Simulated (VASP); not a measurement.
# LaH (F-43m) in VASP: notebook

LaH is run at these levels: PBE; tasks: single point, relaxation of cell and atoms.

All numbers are computed with VASP 6.6.1; they aren't measurements. Logs are shortened: lines on timing, memory, paths and dates and some standing lists are left out, and cuts for length are marked.

### 1 The cell of the first run

Symmetry: F-43m, No. 216, cubic system. Conventional cell: a = 5.553 Å, b = 5.553 Å, c = 5.553 Å, α = 90.00°, β = 90.00°, γ = 90.00°. La (site symmetry -43m) has 4 H at 2.40 Å within 3.2 Å. H (site symmetry -43m) has 4 La at 2.40 Å within 3.2 Å.

The cell was generated, and may not be a known phase.

### 2 Single point, PBE

Contents of INCAR:

```
PREC = Accurate ; ENCUT = 500
EDIFF = 1E-6 ; ISMEAR = 0
SIGMA = 0.1 ; LREAL = False
LASPH = True ; NELM = 200
ALGO = Normal ; ISIF = 2
LWAVE = False ; LCHARG = False
GGA = PE ; NBANDS = 13
GGA_COMPAT = False ; LMAXMIX = 6
```

Contents of KPOINTS:

```
Automatic mesh
0
Gamma
  14 14 14
```

Contents of POSCAR:

```
LaH
1.0
    0.0000000000      2.7762856566      2.7762856566
    2.7762856566      0.0000000000      2.7762856566
    2.7762856566      2.7762856566      0.0000000000
La H
1 1
Direct
    0.0000000000      0.0000000000      0.0000000000
    0.7500000000      0.7500000000      0.7500000000
```

Potentials or basis: VASP PAW PBE potentials, release 64 (La, H).

The run is started by

```bash
$ cat potpaw_PBE.64/La/POTCAR potpaw_PBE.64/H/POTCAR > POTCAR
$ mpirun -np 1 vasp_std > vasp.out
```

OUTCAR:

```text
PREC = Accurate
   ENCUT = 500
   EDIFF = 1E-6
   ISMEAR = 0
   LREAL = False
   LASPH = True
   NELM = 200
   ISIF = 2
   GGA = PE

 ion  position               nearest neighbor table
   1  0.000  0.000  0.000-
   2  0.750  0.750  0.750-

  LATTYP: Found a face centered cubic cell.
 ALAT       =     5.5525713132

  Lattice vectors:

 A1 = (   0.0000000000,   2.7762856566,   2.7762856566)
 A2 = (   2.7762856566,   0.0000000000,   2.7762856566)
 A3 = (   2.7762856566,   2.7762856566,   0.0000000000)

Analysis of symmetry for initial positions (statically):
=====================================================================
 Subroutine PRICEL returns:
 Original cell was already a primitive cell.

 Routine SETGRP: Setting up the symmetry group for a
 face centered cubic supercell.

 Subroutine GETGRP returns: Found 24 space group operations
 (whereof 24 operations were pure point group operations)
 out of a pool of 48 trial point group operations.

The static configuration has the point symmetry T_d .

Analysis of symmetry for dynamics (positions and initial velocities):
=====================================================================
 Subroutine PRICEL returns:
 Original cell was already a primitive cell.

 Routine SETGRP: Setting up the symmetry group for a
 face centered cubic supercell.

 Subroutine GETGRP returns: Found 24 space group operations
 (whereof 24 operations were pure point group operations)
 out of a pool of 48 trial point group operations.

The dynamic configuration has the point symmetry T_d .

 Subroutine INISYM returns: Found 24 space group operations
 (whereof 24 operations are pure point group operations),
 and found     1 'primitive' translations

----------------------------------------------------------------------------------------

                                     Primitive cell

  volume of cell :      42.7979

  direct lattice vectors                    reciprocal lattice vectors
     0.000000000  2.776285657  2.776285657    -0.180096741  0.180096741  0.180096741
     2.776285657  0.000000000  2.776285657     0.180096741 -0.180096741  0.180096741
     2.776285657  2.776285657  0.000000000     0.180096741  0.180096741 -0.180096741

  length of vectors
     3.926260829  3.926260829  3.926260829     0.311936706  0.311936706  0.311936706

  position of ions in fractional coordinates (direct lattice)
     0.000000000  0.000000000  0.000000000
     0.750000000  0.750000000  0.750000000

  ion indices of the primitive-cell ions
   primitive index   ion index
                 1           1
                 2           2

----------------------------------------------------------------------------------------

 KPOINTS: Automatic mesh

Automatic generation of k-mesh.
 Grid dimensions read from file:
 generate k-points for:   14   14   14

 Generating k-lattice:

  Cartesian coordinates                     Fractional coordinates (reciprocal lattice)
    -0.012864053  0.012864053  0.012864053     0.071428571  0.000000000  0.000000000
     0.012864053 -0.012864053  0.012864053     0.000000000  0.071428571  0.000000000
     0.012864053  0.012864053 -0.012864053     0.000000000  0.000000000  0.071428571

  Length of vectors
     0.022281193  0.022281193  0.022281193

  Shift w.r.t. Gamma in fractional coordinates (k-lattice)
     0.000000000  0.000000000  0.000000000

 Subroutine IBZKPT returns following result:
 ===========================================

 Found    104 irreducible k-points:

 Following reciprocal coordinates:
            Coordinates               Weight
  0.000000  0.000000  0.000000      1.000000
  0.071429  0.000000  0.000000      8.000000
  0.142857  0.000000  0.000000      8.000000
  0.214286  0.000000  0.000000      8.000000
  0.285714  0.000000  0.000000      8.000000
  0.357143  0.000000  0.000000      8.000000
[... 16 lines left out ...]
  0.214286  0.142857  0.000000     24.000000
  0.285714  0.142857  0.000000     24.000000
 [... further k-points ...]
   k-points           NKPTS =    104   k-points in BZ     NKDIM =    104   number of bands    NBANDS=     13
   number of dos      NEDOS =    301   number of ions     NIONS =      2
   total plane-waves  NPLWV =  27000
   dimension x,y,z NGX =    30 NGY =   30 NGZ =   30
   dimension x,y,z NGXF=    60 NGYF=   60 NGZF=   60
   ions per type =               1   1
   NGX,Y,Z   is equivalent  to a cutoff of  12.70, 12.70, 12.70 a.u.
   NGXF,Y,Z  is equivalent  to a cutoff of  25.41, 25.41, 25.41 a.u.
 SYSTEM =  unknown system
   PREC   = accura    normal or accurate (medium, high low for compatibility)
   ISTART =      0    job   : 0-new  1-cont  2-samecut
   ICHARG =      2    charge: 1-file 2-atom 10-const
   ISPIN  =      1    spin polarized calculation?
   LNONCOLLINEAR =      F non collinear calculations
   LSORBIT =      F    spin-orbit coupling
   LASPH  =      T    aspherical Exc in radial PAW
   ENCUT  =  500.0 eV  36.75 Ry    6.06 a.u.   7.16  7.16  7.16*2*pi/ulx,y,z
   NELM   =    200;   NELMIN=  2; NELMDL= -5     # of ELM steps
   EDIFF  = 0.1E-05   stopping-criterion for ELM
   LREAL  =      F    real-space projection
   EDIFFG = 0.1E-04   stopping-criterion for IOM
   NSW    =      0    number of steps for IOM
   IBRION =     -1    ionic relax: 0-MD 1-quasi-New 2-CG
   NFREE  =      0    steps in history (QN), initial steepest desc. (CG)
   ISIF   =      2    stress and relaxation
   ISYM   =      2    0-nonsym 1-usesym 2-fastsym
   POTIM  = 0.5000    time-step for ionic-motion
   TEBEG  =    0.0;   TEEND  =   0.0 temperature during run
   PSTRESS=    0.0 pullay stress
   NELECT =      12.0000    total number of electrons
   NUPDOWN=      -1.0000    fix difference up-down
   EMIN   =  10.00;   EMAX   =-10.00  energy-range for DOS
   EFERMI =   0.00;   METHOD = LEGACY
   ISMEAR =     0;   SIGMA  =   0.10  broadening in eV -4-tet -1-fermi 0-gaus
   EFERMI_NEDOS =   21; number of points for ismear=-14 and -15
   IALGO  =     38    algorithm
   IMIX   =      4    mixing-type and parameters
     AMIX     =   0.40;   BMIX     =  1.00
     AMIX_MAG =   1.60;   BMIX_MAG =  1.00
  volume/ion in A,a.u.               =      21.40       144.41
  Fermi-wavevector in a.u.,A,eV,Ry     =   1.071506  2.024852 15.621178  1.148124
  Thomas-Fermi vector in A             =   2.207248
   LORBIT       =      0    0 simple, 1 ext, 2 COOP (PROOUT), +10 PAW based schemes
   GGA     = PE    functional components
   LHFCALC =     F    Hartree Fock is set to
   AEXX    =    0.0000 exact exchange contribution
   IVDW    =     0    specifies the selected vdW correction
   LEPSILON=     F    determine dielectric tensor
   LRPA    =     F    only Hartree local field effects (RPA)
 non-spin polarized calculation
 Gauss-broadening in eV      SIGMA  =   0.10
  energy-cutoff  :      500.00
  volume of cell :       42.80
 maximum number of plane-waves:      1106
 NGX is ok and might be reduce to    30

 number of electron      11.9999999 magnetization

 Free energy of the ion-electron system (eV)
  ---------------------------------------------------
  ext. energy  EPLUGINS =         0.00000000
  ---------------------------------------------------
  free energy    TOTEN  =        -8.94856711 eV

  energy without entropy =       -8.93808365  energy(sigma->0) =       -8.94332538

 E-fermi :   6.9495     XC(G=0):  -9.3206

 val. band max:        6.9465464388   @ k =  -0.2143   0.2857   0.0714
 cond. band min:       6.9845526103   @ k =  -0.2857   0.3571   0.1429
 fundamental gap:      0.0380061715
 Fermi energy:         6.9494533152

 k-point     1 :       0.0000    0.0000    0.0000
  band No.  band energies     occupation
      1     -26.0912      2.00000
      2      -9.3249      2.00000
      3      -9.3249      2.00000
      4      -9.3249      2.00000
      5       1.2437      2.00000
      6       7.1942      0.00054
      7       7.9506      0.00000
      8       7.9506      0.00000
      9       7.9506      0.00000
     10       8.5960      0.00000
     11       8.5960      0.00000
     12       8.5960      0.00000
     13       9.0803      0.00000

 k-point     2 :       0.0714    0.0000    0.0000
  band No.  band energies     occupation
      1     -26.0854      2.00000
      2      -9.3820      2.00000
      3      -9.3313      2.00000
      4      -9.3313      2.00000
      5       1.3378      2.00000
      6       6.8985      1.52871
      7       7.9837      0.00000
      8       7.9837      0.00000
      9       8.2054      0.00000
     10       8.5905      0.00000
     11       8.5939      0.00000
     12       8.5939      0.00000
     13       9.0811      0.00000

 k-point     3 :       0.1429    0.0000    0.0000
  band No.  band energies     occupation
      1     -26.0690      2.00000
      2      -9.5374      2.00000
      3      -9.3489      2.00000
      4      -9.3489      2.00000
      5       1.5847      2.00000
      6       6.5043      2.00000
      7       8.0562      0.00000
      8       8.0562      0.00000
      9       8.4177      0.00000
     10       8.5886      0.00000
     11       8.5886      0.00000
     12       8.6631      0.00000
     13       9.0832      0.00000
[... 305 lines left out ...]
 k-point    23 :       0.2143    0.1429    0.0000
  band No.  band energies     occupation
      1     -26.0439      2.00000
      2      -9.6781      2.00000
      3      -9.4237      2.00000
      4      -9.4176      2.00000
      5       1.9402      2.00000
      6       6.0527      2.00000
      7       7.9975      0.00000
      8       8.2633      0.00000
      9       8.3362      0.00000
     10       8.6514      0.00000
     11       8.7022      0.00000
     12       8.7590      0.00000
     13       8.9217      0.00000

 k-point    24 :       0.2857    0.1429    0.0000
  band No.  band energies     occupation
      1     -26.0206      2.00000
      2      -9.8635      2.00000
      3      -9.4552      2.00000
      4      -9.4503      2.00000
      5       2.1909      2.00000
      6       6.0195      2.00000
      7       7.7118      0.00000
      8       8.3052      0.00000
      9       8.4529      0.00000
     10       8.6641      0.00000
     11       8.7001      0.00000
     12       8.8663      0.00000
     13       8.9136      0.00000

 [... further k-points ...]

------------------------ aborting loop because EDIFF is reached ----------------------------------------

  FORCE on cell =-STRESS in cart. coord.  units (eV):
  Direction    XX          YY          ZZ          XY          YZ          ZX
  --------------------------------------------------------------------------------------
  -------------------------------------------------------------------------------------
  Total       -0.0199298     -0.0199298     -0.0199298      0.0000000      0.0000000      0.0000000
  in kB       -0.7460893     -0.7460893     -0.7460893      0.0000000      0.0000000      0.0000000
  external PRESSURE =      -0.7460893 kB  Pullay stress =       0.0000000 kB

 VOLUME and BASIS-vectors are now :
 -----------------------------------------------------------------------------
  energy-cutoff  :      500.00
  volume of cell :       42.80
      direct lattice vectors                 reciprocal lattice vectors
     0.000000000  2.776285657  2.776285657    -0.180096741  0.180096741  0.180096741
     2.776285657  0.000000000  2.776285657     0.180096741 -0.180096741  0.180096741
     2.776285657  2.776285657  0.000000000     0.180096741  0.180096741 -0.180096741

 POSITION                                       TOTAL-FORCE (eV/Angst)
 -----------------------------------------------------------------------------------
      0.00000      0.00000      0.00000        -0.000000      0.000000      0.000000
      4.16443      4.16443      4.16443         0.000000     -0.000000     -0.000000
 -----------------------------------------------------------------------------------
    total drift:                                0.000000      0.000000      0.000000

  FREE ENERGIE OF THE ION-ELECTRON SYSTEM (eV)
  ---------------------------------------------------
  free  energy   TOTEN  =        -8.9485671090 eV

  energy  without entropy=       -8.9380836510  energy(sigma->0) =       -8.94332538
```

Run time: 1.8 min. Hardware: 1 thread of Intel Xeon 8481C, shared host; peak memory 0.23 GiB.

Results:

```
Free energy            : -8.9486 eV
Pressure               : -0.1 GPa
Band gap on the k mesh : zero (bands 6 and 7 overlap by 0.63 eV)
```

Caveat: spin-orbit coupling is left out, which moves the levels of the heavy elements.

### 3 Relaxation of cell and atoms, PBE

This run uses another cell than the first one, of 25.41 Å³/atom.

Contents of INCAR:

```
PREC = Accurate ; ENCUT = 500
EDIFF = 1E-7 ; ISMEAR = 0
SIGMA = 0.2 ; LREAL = F
LASPH = T ; NELM = 200
ALGO = Normal ; ISIF = 3
LWAVE = F ; LCHARG = F
GGA = PE ; IBRION = 2
NSW = 36 ; EDIFFG = -0.08
GGA_COMPAT = F ; NELMIN = 4
LMAXMIX = 6
```

Contents of KPOINTS:

```
regular mesh
0
Gamma
  6 6 6
```

Contents of POSCAR:

```
LaH
1.0
    0.0000000000      2.9400273000      2.9400273000
    2.9400273000      0.0000000000      2.9400273000
    2.9400273000      2.9400273000      0.0000000000
La H
1 1
Direct
    0.0000000000      0.0000000000      0.0000000000
    0.2500000000      0.2500000000      0.2500000000
```

Potentials or basis: VASP PAW PBE potentials, release 64 (La, H).

The run is started by

```bash
$ cat potpaw_PBE.64/La/POTCAR potpaw_PBE.64/H/POTCAR > POTCAR
$ mpirun -np 1 vasp_std > vasp.out
```

OUTCAR:

```text
PREC = Accurate
   ENCUT = 500
   EDIFF = 1E-7
   ISMEAR = 0
   LREAL = F
   LASPH = T
   NELM = 200
   ISIF = 3
   GGA = PE
   IBRION = 2
   NSW = 36
   EDIFFG = -0.08
   NELMIN = 4

 ion  position               nearest neighbor table
   1  0.000  0.000  0.000-
   2  0.250  0.250  0.250-

  LATTYP: Found a face centered cubic cell.
 ALAT       =     5.8800546000

  Lattice vectors:

 A1 = (   0.0000000000,   2.9400273000,   2.9400273000)
 A2 = (   2.9400273000,   0.0000000000,   2.9400273000)
 A3 = (   2.9400273000,   2.9400273000,   0.0000000000)
[... 172 lines left out ...]
  Direction    XX          YY          ZZ          XY          YZ          ZX
  --------------------------------------------------------------------------------------
  -------------------------------------------------------------------------------------
  Total       -1.5775789     -1.5775789     -1.5775789     -0.0000000     -0.0000000      0.0000000
  in kB      -49.7298991    -49.7298991    -49.7298991     -0.0000000     -0.0000000      0.0000000
  external PRESSURE =     -49.7298991 kB  Pullay stress =       0.0000000 kB
[... 59 lines left out ...]
--------------------------------------- Ionic step        3  -------------------------------------------

 number of electron      11.9999999 magnetization

 Free energy of the ion-electron system (eV)
  ---------------------------------------------------
  ext. energy  EPLUGINS =         0.00000000
  ---------------------------------------------------
  free energy    TOTEN  =        -8.96077349 eV

  energy without entropy =       -8.91687487  energy(sigma->0) =       -8.93882418

 E-fermi :   6.7872     XC(G=0):  -9.2723

 val. band max:        6.6828473714   @ k =  -0.3333   0.1667   0.0000
 cond. band min:       6.8375995412   @ k =   0.5000   0.3333   0.1667
 fundamental gap:      0.1547521697
 Fermi energy:         6.7872382216

 k-point     1 :       0.0000    0.0000    0.0000
  band No.  band energies     occupation
      1     -26.2218      2.00000
      2      -9.4684      2.00000
      3      -9.4684      2.00000
      4      -9.4684      2.00000
      5       1.1538      2.00000
      6       7.0881      0.03337
      7       7.8391      0.00000
      8       7.8391      0.00000
      9       7.8391      0.00000
     10       8.4620      0.00000
[... 222 lines left out ...]
  FREE ENERGIE OF THE ION-ELECTRON SYSTEM (eV)
  ---------------------------------------------------
  free  energy   TOTEN  =        -8.9607734927 eV

  energy  without entropy=       -8.9168748718  energy(sigma->0) =       -8.93882418

 reached required accuracy - stopping structural energy minimisation
```

Wall time 35 s (1 thread of Intel Xeon 8481C, shared host); peak memory 0.18 GiB.

What came out:

```yaml
Free_energy: -8.9608 eV
Relaxed_volume: 21.67 Å³/atom
Relaxed_cell: a = 3.943 Å, b = 3.943 Å, c = 3.943 Å, α = 60.00°, β = 60.00°, γ = 60.00°
Space_group_after_relaxing_to_0.1_Å: F-43m (No. 216)
Energy_gained_by_relaxing: 65.9 meV/atom
Ionic_steps: 3
Pressure_after_relaxing: -0.2 GPa
Band_gap_on_the_k_mesh: zero (bands 6 and 7 overlap by 0.47 eV)
```

The path:
| step | energy change (eV) | largest force (eV/Å) | pressure (GPa) | volume (Å³) |
| --- | --- | --- | --- | --- |
| 1 | 0.0000 | 0.0000 | -4.97 | 50.83 |
| 2 | -0.1202 | 0.0000 | -1.69 | 45.24 |
| 3 | -0.1318 | 0.0000 | -0.22 | 43.33 |

Final structure:
```cif
data_structure
_symmetry_space_group_name_H-M 'P 1'
_symmetry_Int_Tables_number 1
_cell_length_a 3.9425
_cell_length_b 3.9425
_cell_length_c 3.9425
_cell_angle_alpha 60.000
_cell_angle_beta 60.000
_cell_angle_gamma 60.000
_cell_volume 43.33
loop_
_atom_site_label
_atom_site_type_symbol
_atom_site_fract_x
_atom_site_fract_y
_atom_site_fract_z
_atom_site_occupancy
La1 La 0.00000 0.00000 0.00000 1
H1 H 0.25000 0.25000 0.25000 1
```

Levels at points of the mesh, in eV from the Fermi level:
```tsv
k point	band 3	band 4	band 5	band 6	band 7	band 8	band 9	band 10
(0.00, 0.00, 0.00)	-16.26	-16.26	-5.63	0.30	1.05	1.05	1.05	1.67
(0.50, 0.00, 0.00)	-16.38	-16.38	-4.60	0.52	1.01	1.01	1.25	1.69
(0.50, 0.50, 0.00)	-16.58	-16.58	-4.29	-1.78	0.81	1.71	1.71	1.76
```

Caveat: spin-orbit coupling is left out, which moves the levels of the heavy elements.

The gap in the log of VASP goes by the Fermi energy; the results here count the filled bands.